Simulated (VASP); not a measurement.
# Si2Ni (Fm-3m) in VASP: further runs, part 3 of 3

VASP 6.6.1. The steps go on from the part before.

## (4) Relaxation of cell and atoms, PBEsol, target pressure -1 GPa, at which the enthalpy is minimised

This run uses another cell than the first one, of 13.19 Å³/atom.

The input, INCAR:

```
SYSTEM = Si2Ni
  PREC = Accurate
  ENCUT = 600
  EDIFF = 1E-7
  ISMEAR = 0
  SIGMA = 0.1
  LREAL = .False.
  LASPH = .True.
  NELM = 80
  ALGO = Normal
  ISIF = 3
  LWAVE = .False.
  LCHARG = .False.
  GGA = PS
  IBRION = 2
  NSW = 70
  EDIFFG = -0.008
  PSTRESS = -10.0
```

The input, KPOINTS:

```
Automatic mesh
0
Gamma
  14 14 14
  0 0 0
```

The input, POSCAR:

```
Si2Ni
1.0
    0.0000000000      2.7045277630      2.7045277630
    2.7045277630      0.0000000000      2.7045277630
    2.7045277630      2.7045277630      0.0000000000
Si Ni
2 1
Direct
    0.2500000000      0.2500000000      0.2500000000
    0.7500000000      0.7500000000      0.7500000000
    0.0000000000      0.0000000000      0.0000000000
```

Potentials or basis: VASP PAW PBE potentials, release 64 (Si, Ni).

The run is started by

```console
cat potpaw_PBE.64/Si/POTCAR potpaw_PBE.64/Ni/POTCAR > POTCAR
mpirun -np 1 vasp_std > vasp.out
```

OUTCAR:

```text
SYSTEM = Si2Ni
   PREC = Accurate
   ENCUT = 600
   EDIFF = 1E-7
   ISMEAR = 0
   LREAL = .False.
   LASPH = .True.
   NELM = 80
   ISIF = 3
   GGA = PS
   IBRION = 2
   NSW = 70
   EDIFFG = -0.008
   PSTRESS = -10.0

 ion  position               nearest neighbor table
   1  0.250  0.250  0.250-   3 2.34   3 2.34   3 2.34   3 2.34   2 2.70   2 2.70   2 2.70   2 2.70
                             2 2.70   2 2.70
   2  0.750  0.750  0.750-   3 2.34   3 2.34   3 2.34   3 2.34   1 2.70   1 2.70   1 2.70   1 2.70
                             1 2.70   1 2.70
   3  0.000  0.000  0.000-   1 2.34   2 2.34   2 2.34   2 2.34   2 2.34   1 2.34   1 2.34   1 2.34

  LATTYP: Found a face centered cubic cell.
 ALAT       =     5.4090555260

  Lattice vectors:

 A1 = (   0.0000000000,   2.7045277630,   2.7045277630)
 A2 = (   2.7045277630,   0.0000000000,   2.7045277630)
 A3 = (   2.7045277630,   2.7045277630,   0.0000000000)

Analysis of symmetry for initial positions (statically):
=====================================================================
 Subroutine PRICEL returns:
 Original cell was already a primitive cell.

 Routine SETGRP: Setting up the symmetry group for a
 face centered cubic supercell.

 Subroutine GETGRP returns: Found 48 space group operations
 (whereof 48 operations were pure point group operations)
 out of a pool of 48 trial point group operations.

The static configuration has the point symmetry O_h .

Analysis of symmetry for dynamics (positions and initial velocities):
=====================================================================
 Subroutine PRICEL returns:
 Original cell was already a primitive cell.

 Routine SETGRP: Setting up the symmetry group for a
 face centered cubic supercell.

 Subroutine GETGRP returns: Found 48 space group operations
 (whereof 48 operations were pure point group operations)
 out of a pool of 48 trial point group operations.

The dynamic configuration has the point symmetry O_h .

 Subroutine INISYM returns: Found 48 space group operations
 (whereof 48 operations are pure point group operations),
 and found     1 'primitive' translations

----------------------------------------------------------------------------------------

                                     Primitive cell

  volume of cell :      39.5644

  direct lattice vectors                    reciprocal lattice vectors
     0.000000000  2.704527763  2.704527763    -0.184875159  0.184875159  0.184875159
     2.704527763  0.000000000  2.704527763     0.184875159 -0.184875159  0.184875159
     2.704527763  2.704527763  0.000000000     0.184875159  0.184875159 -0.184875159

  length of vectors
     3.824779842  3.824779842  3.824779842     0.320213168  0.320213168  0.320213168

  position of ions in fractional coordinates (direct lattice)
     0.250000000  0.250000000  0.250000000
     0.750000000  0.750000000  0.750000000
     0.000000000  0.000000000  0.000000000

  ion indices of the primitive-cell ions
   primitive index   ion index
                 1           1
                 2           2
                 3           3

----------------------------------------------------------------------------------------

 KPOINTS: Automatic mesh

Automatic generation of k-mesh.
[... 58 lines left out ...]
   ISTART =      0    job   : 0-new  1-cont  2-samecut
   ICHARG =      2    charge: 1-file 2-atom 10-const
   ISPIN  =      1    spin polarized calculation?
   LNONCOLLINEAR =      F non collinear calculations
   LSORBIT =      F    spin-orbit coupling
   LASPH  =      T    aspherical Exc in radial PAW
   ENCUT  =  600.0 eV  44.10 Ry    6.64 a.u.   7.64  7.64  7.64*2*pi/ulx,y,z
   NELM   =     80;   NELMIN=  2; NELMDL= -5     # of ELM steps
   EDIFF  = 0.1E-06   stopping-criterion for ELM
   LREAL  =      F    real-space projection
   EDIFFG = -.8E-02   stopping-criterion for IOM
   NSW    =     70    number of steps for IOM
   IBRION =      2    ionic relax: 0-MD 1-quasi-New 2-CG
   NFREE  =      1    steps in history (QN), initial steepest desc. (CG)
   ISIF   =      3    stress and relaxation
   ISYM   =      2    0-nonsym 1-usesym 2-fastsym
   POTIM  = 0.5000    time-step for ionic-motion
   TEBEG  =    0.0;   TEEND  =   0.0 temperature during run
   PSTRESS=  -10.0 pullay stress
   NELECT =      18.0000    total number of electrons
   NUPDOWN=      -1.0000    fix difference up-down
   EMIN   =  10.00;   EMAX   =-10.00  energy-range for DOS
   EFERMI =   0.00;   METHOD = LEGACY
   ISMEAR =     0;   SIGMA  =   0.10  broadening in eV -4-tet -1-fermi 0-gaus
   EFERMI_NEDOS =   21; number of points for ismear=-14 and -15
   IALGO  =     38    algorithm
   IMIX   =      4    mixing-type and parameters
     AMIX     =   0.40;   BMIX     =  1.00
     AMIX_MAG =   1.60;   BMIX_MAG =  1.00
  volume/ion in A,a.u.               =      13.19        89.00
  Fermi-wavevector in a.u.,A,eV,Ry     =   1.259112  2.379376 21.570160  1.585362
  Thomas-Fermi vector in A             =   2.392688
   LORBIT       =      0    0 simple, 1 ext, 2 COOP (PROOUT), +10 PAW based schemes
   GGA     = PS    functional components
   LHFCALC =     F    Hartree Fock is set to
   AEXX    =    0.0000 exact exchange contribution
   IVDW    =     0    specifies the selected vdW correction
   LEPSILON=     F    determine dielectric tensor
   LRPA    =     F    only Hartree local field effects (RPA)
 conjugate gradient relaxation of ions
 non-spin polarized calculation
 Gauss-broadening in eV      SIGMA  =   0.10
  energy-cutoff  :      600.00
  volume of cell :       39.56
 maximum number of plane-waves:      1363
   NGX = 15   NGY = 15   NGZ = 15

--------------------------------------- Ionic step        1  -------------------------------------------

 number of electron      18.0000004 magnetization

 Free energy of the ion-electron system (eV)
  ---------------------------------------------------
  ext. energy  EPLUGINS =         0.00000000
  ---------------------------------------------------
  free energy    TOTEN  =       -18.98216309 eV

  energy without entropy =      -18.97788653  energy(sigma->0) =      -18.98002481

------------------------ aborting loop because EDIFF is reached ----------------------------------------

  FORCE on cell =-STRESS in cart. coord.  units (eV):
  Direction    XX          YY          ZZ          XY          YZ          ZX
  --------------------------------------------------------------------------------------
  -------------------------------------------------------------------------------------
  Total       -0.3470987     -0.3470987     -0.3470987     -0.0000000      0.0000000     -0.0000000
  in kB      -14.0559181    -14.0559181    -14.0559181     -0.0000000      0.0000000     -0.0000000
  external PRESSURE =      -4.0559181 kB  Pullay stress =     -10.0000000 kB
[... 65 lines left out ...]
--------------------------------------- Ionic step        3  -------------------------------------------

 number of electron      18.0000004 magnetization

 Free energy of the ion-electron system (eV)
  ---------------------------------------------------
  ext. energy  EPLUGINS =         0.00000000
  ---------------------------------------------------
  free energy    TOTEN  =       -18.98296771 eV

  energy without entropy =      -18.97866935  energy(sigma->0) =      -18.98081853

 E-fermi :  10.4181     XC(G=0): -11.7029

 val. band max:       10.3804977430   @ k =  -0.0714   0.0714   0.0000
 cond. band min:      10.4495420629   @ k =  -0.4286   0.4286   0.0714
 fundamental gap:      0.0690443199
 Fermi energy:        10.4181214237

 k-point     1 :       0.0000    0.0000    0.0000
  band No.  band energies     occupation
      1      -3.4862      2.00000
      2       5.1581      2.00000
      3       5.1581      2.00000
      4       5.1581      2.00000
      5       6.8565      2.00000
      6       6.8565      2.00000
      7      10.1158      1.99998
      8      12.0947      0.00000
      9      12.0947      0.00000
     10      12.0947      0.00000
     11      12.6296      0.00000
     12      12.6296      0.00000
     13      12.6296      0.00000
[... 354 lines left out ...]
  band No.  band energies     occupation
      1      -2.3881      2.00000
      2       3.6300      2.00000
      3       5.3194      2.00000
      4       5.3617      2.00000
      5       6.3228      2.00000
      6       6.9872      2.00000
      7       7.9342      2.00000
      8       9.0573      2.00000
      9       9.6216      2.00000
     10      10.7804      0.00000
     11      13.3311      0.00000
     12      13.9601      0.00000
     13      14.4806      0.00000

 [... further k-points ...]

------------------------ aborting loop because EDIFF is reached ----------------------------------------

  FORCE on cell =-STRESS in cart. coord.  units (eV):
  Direction    XX          YY          ZZ          XY          YZ          ZX
  --------------------------------------------------------------------------------------
  -------------------------------------------------------------------------------------
  Total       -0.2454194     -0.2454194     -0.2454194      0.0000000      0.0000000      0.0000000
  in kB       -9.9653245     -9.9653245     -9.9653245      0.0000000      0.0000000      0.0000000
  external PRESSURE =       0.0346755 kB  Pullay stress =     -10.0000000 kB
[... 22 lines left out ...]
  energy  without entropy=      -18.9786693500  energy(sigma->0) =      -18.98081853

  enthalpy is  TOTEN    =       -19.2292410516 eV   P V=       -0.2462733374

 reached required accuracy - stopping structural energy minimisation
```

CONTCAR:

```text
Si2Ni
   1.00000000000000
    -0.0000000000000000    2.7020869966653374    2.7020869966653374
     2.7020869966653374    0.0000000000000000    2.7020869966653374
     2.7020869966653374    2.7020869966653374   -0.0000000000000000
  Si              Ni
     2     1
Direct
     0.2500000000000000    0.2500000000000000    0.2500000000000000
     0.7500000000000000    0.7500000000000000    0.7500000000000000
     0.0000000000000000    0.0000000000000000    0.0000000000000000

  0.00000000E+00  0.00000000E+00  0.00000000E+00
  0.00000000E+00  0.00000000E+00  0.00000000E+00
  0.00000000E+00  0.00000000E+00  0.00000000E+00
```

Run time: 2.4 min. Hardware: 1 thread of Intel Xeon Platinum 8488C (Sapphire Rapids), shared host; peak memory 0.23 GiB.

What came out:

```yaml
Free_energy: -18.9830 eV
Relaxed_volume: 13.15 Å³/atom
Relaxed_cell: a = 3.821 Å, b = 3.821 Å, c = 3.821 Å, α = 60.00°, β = 60.00°, γ = 60.00°
Space_group_after_relaxing_to_0.1_Å: Fm-3m (No. 225)
Energy_change_on_relaxing_the_run_minimises_the_enthalpy: -0.3 meV/atom
Ionic_steps: 3
Pressure_after_relaxing: -1.0 GPa
Band_gap_on_the_k_mesh: zero (bands 9 and 10 overlap by 2.13 eV)
```

Step by step:
| step | energy change (eV) | largest force (eV/Å) | pressure (GPa) | volume (Å³) |
| --- | --- | --- | --- | --- |
| 1 | 0.0000 | 0.0000 | -1.41 | 39.56 |
| 2 | -0.0012 | 0.0000 | -0.66 | 39.37 |
| 3 | -0.0008 | 0.0000 | -1.00 | 39.46 |

Final structure:
```
Si Ni
1.0
     0.00000    2.70209    2.70209
     2.70209    0.00000    2.70209
     2.70209    2.70209    0.00000
Si Ni
2 1
Direct
  0.25000 0.25000 0.25000
  0.75000 0.75000 0.75000
  0.00000 0.00000 0.00000
```

Levels at points of the mesh, in eV from the Fermi level:
```csv
k point,band 5,band 6,band 7,band 8,band 9,band 10,band 11,band 12,band 13
"(0.00, 0.00, 0.00)",-3.56,-3.56,-0.30,1.68,1.68,1.68,2.21,2.21,2.21
"(0.50, 0.00, 0.00)",-3.78,-3.38,-3.38,-1.48,-1.48,1.71,1.77,1.77,2.58
"(0.50, 0.50, 0.00)",-4.57,-3.66,-3.66,-3.50,-3.16,-0.46,1.31,7.72,8.28
```

Caveat: the cell is relaxed towards a set pressure, so the run minimises the enthalpy, not the energy; the PAW data sets were made with another functional, which shifts forces and pressure a little. Spin polarisation is off, so any magnetic state and its effect on volume and gap are missing.

## (5) Overview

```tsv
cell	gap on the mesh (eV)	pressure (GPa)
relaxed to 4 GPa from a = 3.782 Å, angles 60.0°, 3 atoms	none	4.0
relaxed to 1 GPa from a = 3.800 Å, angles 60.0°, 3 atoms	none	1.0
relaxed to -1 GPa from a = 3.825 Å, angles 60.0°, 3 atoms	none	-1.0
```

Alike in all rows: task relaxation of cell and atoms; level PBEsol; potentials or basis VASP PAW PBE potentials, release 64 (Si, Ni); no spin polarisation; k mesh 14 × 14 × 14; cutoff (eV) 600; smearing gaussian 0.1 eV.

Caveats: the cell is relaxed towards a set pressure, so the run minimises the enthalpy, not the energy; the PAW data sets were made with another functional, which shifts forces and pressure a little.

Absolute energies hang on the potentials; compare differences alone.

The gap in the log of VASP goes by the Fermi energy; the results here count the filled bands.